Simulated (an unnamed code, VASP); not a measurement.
## Two plane-wave programs on SbH2

```
Sb H
1.0
     0.00000    2.60185    2.60185
     2.60185    0.00000    2.60185
     2.60185    2.60185    0.00000
Sb H
1 2
Direct
  0.00000 0.00000 0.00000
  0.25000 0.25000 0.25000
  0.75000 0.75000 0.75000
```

Alike in both runs: functional PBEsol; k mesh 14 × 14 × 14; occupations gaussian, width 0.1 eV; no spin polarisation.

The unnamed code relaxed the structure, and its values are those at the end. VASP's run is a single point on that final structure, the one shown.

|  | VASP | unnamed code |
| --- | --- | --- |
| version | VASP 6.6.1 | unnamed code |
| potentials or method | VASP PAW PBE potentials, release 64 (Sb, H) | scalar-relativistic, plane waves, PAW |
| plane-wave cutoff (eV) | 520 | 420 |
| valence electrons in the cell | 7 | 17 |

|  | VASP | unnamed code | unnamed code less VASP |
| --- | --- | --- | --- |
| gap on the k mesh at the Fermi level (eV) | none | none | - |
| pressure (GPa) | -0.1 | 0.0 | +0.11 |

VASP's potentials were made for PBE, not for PBEsol. A gap of «none» marks a metal or a gap that the smearing closes. VASP's potentials hold 7 valence electrons a cell and the unnamed code's 17, so a difference there can come from the potentials and not from the codes.

Spin-orbit coupling is off throughout.

Cost of the runs:

|  | unnamed code | VASP |
| --- | --- | --- |
| wall time | 14 s | not given |
| run on | 1 thread | 1 core |
| processor | Arm Neoverse V1 | Intel Xeon Platinum 8259CL (Skylake/Cascade Lake) |
| launch command | `dft run input.yaml --threads 1 --pin off --max-ram 2560MiB --backend cpu --events-out ev --progress --plain --runs-dir out` | `mpirun -np 1 vasp_std > vasp.out` |

Each run was timed once on a shared host, so it is rough. The unnamed code's time covers its whole relaxation, of 4 steps. The unnamed code was a development build. These times show the scale of the cost.
